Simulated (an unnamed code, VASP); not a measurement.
# One calculation of SiO2, two programs

INCAR

```
PREC     = Accurate       # precision mode
ENCUT    = 600            # plane-wave cutoff, eV
EDIFF    = 1E-7           # SCF threshold, eV
ISMEAR   = 0              # smearing method
SIGMA    = 0.05           # smearing width, eV
LREAL    = F              # projectors in reciprocal space
LASPH    = T              # aspherical terms in the spheres
NELM     = 120            # most SCF steps
ALGO     = Normal         # electronic algorithm
ISIF     = 3              # what is computed and relaxed
LWAVE    = F              # write WAVECAR
LCHARG   = F              # write CHGCAR
IBRION   = 2              # ionic algorithm
NSW      = 100            # ionic steps
EDIFFG   = -0.01          # ionic threshold
GGA_COMPAT= F            
NELMIN   = 4
```

Contents of KPOINTS:

```
regular mesh
0
Gamma
  6 6 8
```

The input POSCAR:

```
SiO2
1.0
    3.9735501647     -0.1272456969      0.1867200815
   -0.1272456969      4.2652809689     -0.3160536669
    0.1196111478     -0.2024610398      2.7067968863
Si O
2 4
Direct
    0.4984045475      0.5026417742      0.5022846698
   -0.0014598626     -0.0063413923      0.0028315202
    0.6969200636      0.6970583009     -0.0031160560
    0.1929173190      0.8036418381      0.5026067518
    0.3063498571      0.3061678877     -0.0036333231
    0.8068680754      0.1968315914      0.4990264373
```

Input for the unnamed code:

```yaml
crystal:
  lattice:
    - [3.9735501647, -0.1272456969, 0.1867200815]
    - [-0.1272456969, 4.2652809689, -0.3160536669]
    - [0.1196111478, -0.2024610398, 2.7067968863]
  atoms:
    - { symbol: Si, position: [0.4984045475, 0.5026417742, 0.5022846698] }
    - { symbol: Si, position: [-0.0014598626, -0.0063413923, 0.0028315202] }
    - { symbol: O, position: [0.6969200636, 0.6970583009, -0.003116056] }
    - { symbol: O, position: [0.192917319, 0.8036418381, 0.5026067518] }
    - { symbol: O, position: [0.3063498571, 0.3061678877, -0.0036333231] }
    - { symbol: O, position: [0.8068680754, 0.1968315914, 0.4990264373] }
basis:
  ecutwfc: 420
kpoints:
  mp_grid: { grid: [6, 6, 8] }
hamiltonian:
  xc: lda
scf:
  occupations: { method: gaussian, width: 0.05 }
output:
  forces: true
  stress: true
  eigenvalues: true
relax:
  adjacent_minimum: "off"
  f_tol: 0.01
  max_steps: 80
  cell: { stress_tol: 0.1 }
```

Change from the starting cell: cell sheared at random, sigma 0.06, atoms nudged by 0.01 Å; relaxed back.

Alike in both runs: task relaxation of cell and atoms; functional LDA; k mesh 6 × 6 × 8; occupations gaussian, width 0.05 eV; no spin polarisation.

|  | VASP | unnamed code |
| --- | --- | --- |
| version | VASP 6.6.1 | unnamed code |
| potentials or method | VASP PAW LDA potentials, release 64 (Si, O) | scalar-relativistic, plane waves, PAW |
| plane-wave cutoff (eV) | 600 | 420 |
| valence electrons in the cell | 32 | 32 |

|  | VASP | unnamed code | unnamed code less VASP |
| --- | --- | --- | --- |
| gap on the k mesh at the Fermi level, each at its own relaxed structure (eV) | 5.77 | 5.81 | +0.038 |
| relaxed volume (Å³/atom) | 7.67 | 7.66 | -0.015 |
| relaxed length of the cell vector where the two differ most in proportion (Å) | 2.666 | 2.661 | -0.0049 |

LDA's correlation is that of Perdew and Zunger in VASP and of Perdew and Wang (1992) in the unnamed code.

Time and hardware:

- unnamed code: 198 s of wall time on 1 thread of an Arm Neoverse V2, started by `dft run input.yaml --threads 1 --pin off --max-ram 2560MiB --backend cpu --events-out ev --progress --plain --runs-dir out`.

Each time is that of a single run on a shared host, so it is rough. The unnamed code's time covers its whole relaxation, of 11 steps. The unnamed code was a development build.
